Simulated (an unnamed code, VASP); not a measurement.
## ZnS in VASP and in the unnamed code

The input POSCAR:

```
ZnS
1.0
    0.0000000000      2.7046500000      2.7046500000
    2.7046500000      0.0000000000      2.7046500000
    2.7046500000      2.7046500000      0.0000000000
Zn S
1 1
Direct
   -0.0831900616     -0.0831900616     -0.0344584518
    0.7500000000      0.7500000000      0.7500000000
```

File INCAR.step1:

```
  PREC = Accurate
  ENCUT = 520
  ISMEAR = 0
  SIGMA = 0.05
  LREAL = False
  LASPH = True
  NELM = 60
  NBANDS = 16
  GGA = PE
  ALGO = Normal
  EDIFF = 1E-4
  LWAVE = True
  LCHARG = False
```

Contents of INCAR.step2:

```
  PREC = Accurate
  ENCUT = 520
  EDIFF = 1E-6
  ISMEAR = 0
  SIGMA = 0.05
  LREAL = False
  LASPH = True
  NELM = 60
  ALGO = Normal
  ISIF = 2
  LWAVE = False
  LCHARG = False
  METAGGA = R2SCAN
  LMIXTAU = True
  NBANDS = 16
  ISTART = 1
```

File KPOINTS:

```
Automatic mesh
0
Gamma
  8 8 8
```

Input for the unnamed code:

```yaml
crystal:
  lattice:
    - [0.0, 2.70465, 2.70465]
    - [2.70465, 0.0, 2.70465]
    - [2.70465, 2.70465, 0.0]
  atoms:
    - { symbol: Zn, position: [-0.0831900616, -0.0831900616, -0.0344584518] }
    - { symbol: S, position: [0.75, 0.75, 0.75] }
basis:
  ecutwfc: 500
kpoints:
  mp_grid: { grid: [8, 8, 8] }
hamiltonian:
  xc: r2scan
scf:
  occupations: { method: gaussian, width: 0.05 }
output:
  forces: true
  stress: true
  eigenvalues: true
```

Alike in both runs: task single point; functional r2SCAN; k mesh 8 × 8 × 8; occupations gaussian, width 0.05 eV; no spin polarisation.

|  | VASP | unnamed code |
| --- | --- | --- |
| version | VASP 6.6.1 | unnamed code |
| potentials or method | VASP PAW PBE potentials, release 64 (Zn, S) | scalar-relativistic, plane waves, PAW |
| plane-wave cutoff (eV) | 520 | 500 |
| valence electrons in the cell | 18 | 18 |

VASP gave:

- gap on the k mesh at the Fermi level (eV): 2.42
- least direct gap on the mesh (eV): 2.42
- rms of the force components (eV/Å): 9.547

Q: What did the unnamed code give for the same quantities?

A: gap on the k mesh at the Fermi level (eV): 2.40; least direct gap on the mesh (eV): 2.40; rms of the force components (eV/Å): 9.294.

VASP's potentials were made for PBE, not for r2SCAN. Atom by atom the forces differ by 0.253 eV/Å (rms over components). The functional is the same, so the differences come from potentials, cutoffs and numerics.

How long it took:

- unnamed code: 21 s of wall time on 1 thread of an Arm Neoverse V1, started by `dft run input.yaml --threads 1 --pin off --max-ram 2560MiB --backend cpu --events-out ev --progress --plain --runs-dir out`.

Each time is that of a single run on a host shared with other jobs, which can slow it. A run may also have computed things that aren't shown. The unnamed code was a development build.
